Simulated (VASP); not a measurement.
# GaSi20H9C23 in VASP: single point with PBEsol

Aim: the single point of GaSi20H9C23 with PBEsol.

Program: VASP 6.6.1. These are calculated values, not measurements. Logs are shortened: lines on timing, memory, paths and dates and some standing lists are left out, and cuts for length are marked.

## Step 1: The cell of the first run

The cell holds a slab with vacuum, 53 atoms: a = 6.166 Å, b = 8.720 Å, c = 21.666 Å, α = 90.00°, β = 90.00°, γ = 90.00°.

## Step 2: Single point, PBEsol

Contents of INCAR:

```
SYSTEM = GaSi20H9C23
ALGO = Normal
EDIFF = 1E-6
ENCUT = 520
GGA = PS
GGA_COMPAT = .FALSE.
ISIF = 2
ISMEAR = 0
LASPH = .TRUE.
LCHARG = .TRUE.
LELF = .TRUE.
LREAL = Auto
LVHAR = .TRUE.
LWAVE = .FALSE.
NBANDS = 129
NELM = 120
NELMDL = -8
PREC = Accurate
SIGMA = 0.03
```

Contents of KPOINTS:

```
k-points
0
G
  3 2 1
  0 0 0
```

Contents of POSCAR:

```
GaSi20H9C23
1.0
    6.1659711319      0.0000000000      0.0000000000
    0.0000000000      8.7200000000      0.0000000000
    0.0000000000      0.0000000000     21.6659711319
Si C H Ga
20 23 9 1
Direct
    0.0000000000      0.0000000000      0.1153883200
    0.7500000000      0.2500000000      0.1865364200
    0.2500000000      0.2500000000      0.1865364200
    0.5000000000      0.0000000000      0.1153883200
    0.5004856400      0.0042654900      0.2568223300
    0.2523168000      0.2530022400      0.3307740600
    0.7481842200      0.2536380700      0.3305802300
    1.0005725500      0.0047329100      0.2564896300
    0.9998542800      0.0274337600      0.3864512500
    0.5010771600      0.0264816300      0.3881944500
    0.0000000000      0.5000000000      0.1153883200
    0.7500000000      0.7500000000      0.1865364200
    0.2500000000      0.7500000000      0.1865364200
    0.5000000000      0.5000000000      0.1153883200
    0.5005507800      0.5025180200      0.2581149200
    0.2518221900      0.7513913800      0.3295921000
    0.7513701200      0.7497326300      0.3308666200
    0.9990270300      0.5043166900      0.2563748500
    0.9948665400      0.5268706300      0.3871835700
    0.5071496200      0.5050692100      0.4017252100
    0.0000000000      0.3750000000      0.1865364200
    0.5000000000      0.3750000000      0.1865364200
    0.7500000000      0.1250000000      0.1153883200
    0.2500000000      0.1250000000      0.1153883200
    0.4995204200      0.3773564500      0.3298117400
    1.0009021800      0.3746916600      0.3283247400
    0.2506514400      0.1282541700      0.2580707400
    0.7503520100      0.1283861000      0.2580928700
    0.7510624600      0.1245588300      0.3988340100
    0.2498001200      0.1234602900      0.3991459000
    0.0000000000      0.8750000000      0.1865364200
    0.5000000000      0.8750000000      0.1865364200
    0.7500000000      0.6250000000      0.1153883200
    0.2500000000      0.6250000000      0.1153883200
    0.5012977800      0.8731843300      0.3291772600
    1.0012991000      0.8731250900      0.3280053100
    0.2501372600      0.6265294100      0.2584377700
    0.7492140800      0.6275197900      0.2578663500
    0.7513081100      0.6267204800      0.3998706600
    0.2504564600      0.6247474500      0.4005947000
    0.5030927100      0.4039088000      0.4785291300
    0.0314379800      0.6356683000      0.5466839200
    0.4562576100      0.8723628000      0.5067058200
    0.6406361800      0.3243733400      0.4818981900
    0.5201173900      0.4896671600      0.5156854900
    0.3538729000      0.3374995100      0.4851767100
    0.8908862900      0.7124688200      0.5501172800
    0.1093946800      0.6291291500      0.5921683400
   -0.0287120400      0.5218330300      0.5336221600
    0.5336666500      0.8409583500      0.5506655500
    0.5888003500      0.8698442100      0.4722607900
    0.3899327300      0.9882775900      0.5118453200
    0.2348247300      0.7173889100      0.4850482100
```

Potentials or basis: VASP PAW PBE potentials, release 64 (Si, C, H, Ga_d).

Command:

```sh
$ cat potpaw_PBE.64/Si/POTCAR potpaw_PBE.64/C/POTCAR potpaw_PBE.64/H/POTCAR potpaw_PBE.64/Ga_d/POTCAR > POTCAR
$ mpirun -np 1 vasp_std > vasp.out
```

OUTCAR:

```text
SYSTEM = GaSi20H9C23
   EDIFF = 1E-6
   ENCUT = 520
   GGA = PS
   ISIF = 2
   ISMEAR = 0
   LASPH = .TRUE.
   LREAL = Auto
   NELM = 120
   NELMDL = -8
   PREC = Accurate

 ion  position               nearest neighbor table
   1  0.000  0.000  0.115-  31 1.89  24 1.89  23 1.89   8 3.06  13 3.08   3 3.08   2 3.08  12 3.08
                             4 3.08   4 3.08
   2  0.750  0.250  0.187-  28 1.88  23 1.89  21 1.89  22 1.89   8 3.04   5 3.05   1 3.08   4 3.08
                            11 3.08  14 3.08   3 3.08   3 3.08  18 3.09  15 3.10   7 3.12
   3  0.250  0.250  0.187-  27 1.88  24 1.89  21 1.89  22 1.89   8 3.04   5 3.05   1 3.08   4 3.08
                            11 3.08  14 3.08   2 3.08   2 3.08  18 3.10  15 3.10   6 3.13
   4  0.500  0.000  0.115-  32 1.89  24 1.89  23 1.89   5 3.06  13 3.08   3 3.08   2 3.08  12 3.08
                             1 3.08   1 3.08
   5  0.500  0.004  0.257-  27 1.88  28 1.88  32 1.89  35 1.94  10 2.85   2 3.05   3 3.05   4 3.06
                             8 3.08   8 3.08  12 3.10   6 3.10   7 3.10  13 3.10  16 3.11  17 3.15
   6  0.252  0.253  0.331-  30 1.86  25 1.87  26 1.88  27 1.91   9 2.78  10 2.79   7 3.06  15 3.09
                             5 3.10   7 3.11  20 3.11   8 3.11  19 3.12   3 3.13  18 3.14
   7  0.748  0.254  0.331-  29 1.86  25 1.87  26 1.88  28 1.91   9 2.79  10 2.79   6 3.06  20 3.06
                            19 3.08  15 3.08   5 3.10   6 3.11   8 3.12   2 3.12  18 3.12
   8  0.001  0.005  0.256-  27 1.88  28 1.88  31 1.89  36 1.93   9 2.82   3 3.04   2 3.04   1 3.06
                             5 3.08   5 3.08  13 3.10  12 3.10   6 3.11   7 3.12  16 3.13  17 3.15
   9  1.000  0.027  0.386-  29 1.77  30 1.78  36 1.85   6 2.78   7 2.79   8 2.82  10 3.08  10 3.09
[... 42 lines left out ...]
  40  0.250  0.625  0.401-  19 1.82  16 1.89  20 1.90  53 2.00
  41  0.503  0.404  0.479-  46 1.10  44 1.10  45 1.10  20 1.88
  42  0.031  0.636  0.547-  49 1.10  47 1.10  48 1.10  53 1.97
  43  0.456  0.872  0.507-  52 1.10  50 1.10  51 1.11  53 1.98
  44  0.641  0.324  0.482-  41 1.10
  45  0.520  0.490  0.516-  41 1.10
  46  0.354  0.337  0.485-  41 1.10
  47  0.891  0.712  0.550-  42 1.10
  48  0.109  0.629  0.592-  42 1.10
  49  0.971  0.522  0.534-  42 1.10
  50  0.534  0.841  0.551-  43 1.10
  51  0.589  0.870  0.472-  43 1.11
  52  0.390  0.988  0.512-  43 1.10
  53  0.235  0.717  0.485-  42 1.97  43 1.98  40 2.00

  LATTYP: Found a simple orthorhombic cell.
 ALAT       =     6.1659711319
 B/A-ratio  =     1.4142135624
 C/A-ratio  =     3.5137970432

  Lattice vectors:

 A1 = (   6.1659711319,   0.0000000000,   0.0000000000)
 A2 = (   0.0000000000,   8.7200000000,   0.0000000000)
 A3 = (   0.0000000000,   0.0000000000,  21.6659711319)

Analysis of symmetry for initial positions (statically):
=====================================================================
 Subroutine PRICEL returns:
 Original cell was already a primitive cell.

[... 215 lines left out ...]
   EMIN   =  10.00;   EMAX   =-10.00  energy-range for DOS
   EFERMI =   0.00;   METHOD = LEGACY
   ISMEAR =     0;   SIGMA  =   0.03  broadening in eV -4-tet -1-fermi 0-gaus
   EFERMI_NEDOS =   21; number of points for ismear=-14 and -15
   IALGO  =     38    algorithm
   IMIX   =      4    mixing-type and parameters
     AMIX     =   0.40;   BMIX     =  1.00
     AMIX_MAG =   1.60;   BMIX_MAG =  1.00
  volume/ion in A,a.u.               =      21.98       148.33
  Fermi-wavevector in a.u.,A,eV,Ry     =   0.900693  1.702063 11.037693  0.811248
  Thomas-Fermi vector in A             =   2.023682
   LORBIT       =      0    0 simple, 1 ext, 2 COOP (PROOUT), +10 PAW based schemes
   GGA     = PS    functional components
   LHFCALC =     F    Hartree Fock is set to
   AEXX    =    0.0000 exact exchange contribution
   IVDW    =     0    specifies the selected vdW correction
   LEPSILON=     F    determine dielectric tensor
   LRPA    =     F    only Hartree local field effects (RPA)
 non-spin polarized calculation
 Gauss-broadening in eV      SIGMA  =   0.03
  energy-cutoff  :      520.00
  volume of cell :     1164.92
 maximum number of plane-waves:     31480
 NGX is ok and might be reduce to    48
   NGX = 23   NGY = 33   NGZ = 81

 number of electron     193.9999984 magnetization

 Free energy of the ion-electron system (eV)
  ---------------------------------------------------
  ext. energy  EPLUGINS =         0.00000000
  ---------------------------------------------------
  free energy    TOTEN  =      -360.06276450 eV

  energy without entropy =     -360.05692523  energy(sigma->0) =     -360.05984487

 E-fermi :   0.5405     XC(G=0):  -5.6767

 val. band max:        0.5288565012   @ k =   0.0000   0.5000   0.0000
 cond. band min:       0.5487432744   @ k =   0.0000   0.0000   0.0000
 fundamental gap:      0.0198867732
 Fermi energy:         0.5404537784

 k-point     1 :       0.0000    0.0000    0.0000
  band No.  band energies     occupation
      1     -15.2913      2.00000
      2     -14.1985      2.00000
      3     -14.0524      2.00000
      4     -13.9636      2.00000
      5     -13.9079      2.00000
      6     -13.9061      2.00000
[... 437 lines left out ...]
    108       3.8269      0.00000
    109       3.9918      0.00000
 [bands above 109 left out]

------------------------ aborting loop because EDIFF is reached ----------------------------------------

  FORCE on cell =-STRESS in cart. coord.  units (eV):
  Direction    XX          YY          ZZ          XY          YZ          ZX
  --------------------------------------------------------------------------------------
  -------------------------------------------------------------------------------------
  Total       -3.1831615    -10.7971372     -7.3981814     -0.3010794     -6.0996312      0.1568561
  in kB       -4.3779735    -14.8498843    -10.1751174     -0.4140907     -8.3891513      0.2157326
  external PRESSURE =      -9.8009917 kB  Pullay stress =       0.0000000 kB

 VOLUME and BASIS-vectors are now :
 -----------------------------------------------------------------------------
  energy-cutoff  :      520.00
  volume of cell :     1164.92
      direct lattice vectors                 reciprocal lattice vectors
     6.165971132  0.000000000  0.000000000     0.162180454  0.000000000  0.000000000
     0.000000000  8.720000000  0.000000000     0.000000000  0.114678899  0.000000000
     0.000000000  0.000000000 21.665971132     0.000000000  0.000000000  0.046155328

 POSITION                                       TOTAL-FORCE (eV/Angst)
 -----------------------------------------------------------------------------------
      0.00000      0.00000      2.50000         0.019060      2.816115      1.671922
      4.62448      2.18000      4.04149        -0.060281     -0.200040     -0.934298
      1.54149      2.18000      4.04149         0.083429     -0.204653     -0.904220
      3.08299      0.00000      2.50000         0.009752      2.824793      1.660430
      3.08598      0.03720      5.56431        -0.000143     -0.012040     -0.009768
      1.55578      2.20618      7.16654         0.001673      0.008446      0.025964
[... 45 lines left out ...]
      2.40431      8.61778     11.08963        -0.080036      0.157477      0.017268
      1.44792      6.25563     10.50904         0.024179     -0.036922      0.086811
 -----------------------------------------------------------------------------------
    total drift:                               -0.012035      0.004501      0.009276

  FREE ENERGIE OF THE ION-ELECTRON SYSTEM (eV)
  ---------------------------------------------------
  free  energy   TOTEN  =      -360.0627645034 eV

  energy  without entropy=     -360.0569252314  energy(sigma->0) =     -360.05984487
```

Run time: 67 min. Hardware: 1 thread of Intel Xeon 8259CL, shared host; peak memory 1.3 GiB.

Results:

```yaml
Free_energy: -360.0628 eV
Largest_force: 3.388 eV/Å
Band_gap_on_the_k_mesh: 0.02 eV (least direct gap 0.04 eV)
```

Forces on the atoms (eV/Å):
```
Si   0.019  2.816  1.672
Si  -0.060 -0.200 -0.934
Si   0.083 -0.205 -0.904
Si   0.010  2.825  1.660
Si   0.000 -0.012 -0.010
Si   0.002  0.008  0.026
Si  -0.001  0.010  0.026
Si   0.000 -0.011 -0.011
Si   0.005 -0.021 -0.007
Si  -0.012 -0.045  0.063
Si  -0.040  2.878  1.706
Si  -0.062 -0.338 -0.884
Si   0.030 -0.360 -0.860
Si   0.049  2.866  1.807
Si  -0.001 -0.006 -0.019
Si  -0.007 -0.013  0.041
Si   0.003  0.013  0.013
Si   0.001 -0.005 -0.012
Si   0.046  0.016  0.029
Si  -0.033 -0.030  0.112
C   -0.003 -0.781 -0.438
C   -0.009 -0.703 -0.331
C   -0.003 -1.853 -0.504
C   -0.033 -1.839 -0.513
C    0.003  0.003  0.015
C   -0.007 -0.013  0.000
C    0.000  0.001  0.017
C    0.000  0.003  0.018
C   -0.008  0.014 -0.012
C    0.003  0.011 -0.013
C    0.021 -0.731 -0.367
C    0.008 -0.731 -0.302
C    0.004 -1.850 -0.535
C   -0.007 -1.780 -0.454
C    0.002  0.011  0.011
C   -0.003  0.004  0.000
C   -0.005  0.010  0.000
C    0.001  0.009  0.010
C   -0.026  0.003 -0.001
C    0.011  0.048  0.128
C   -0.024  0.139 -0.199
C    0.249  0.108 -0.216
C   -0.272 -0.236 -0.119
H    0.133 -0.112 -0.001
H    0.011  0.121  0.108
H   -0.138 -0.090  0.010
H   -0.105  0.095  0.001
H    0.062  0.004  0.103
H   -0.049 -0.121 -0.040
H    0.057 -0.044  0.140
H    0.149 -0.008 -0.135
H   -0.080  0.157  0.017
Ga   0.024 -0.037  0.087
```

Levels at points of the mesh, in eV from the valence-band top:
```
           k point  band 93  band 94  band 95  band 96  band 97  band 98  band 99  band 100  band 101  band 102
(0.00, 0.00, 0.00)    -0.61    -0.48    -0.46    -0.14    -0.02     0.02     0.24      0.50      0.63      1.09
(0.00, 0.50, 0.00)    -0.72    -0.41    -0.37    -0.07     0.00     0.22     0.31      0.75      0.99      1.00
```

Caveat: there is no dipole correction, which matters where the two faces differ; the PAW data sets were made with another functional, which shifts forces and pressure a little.
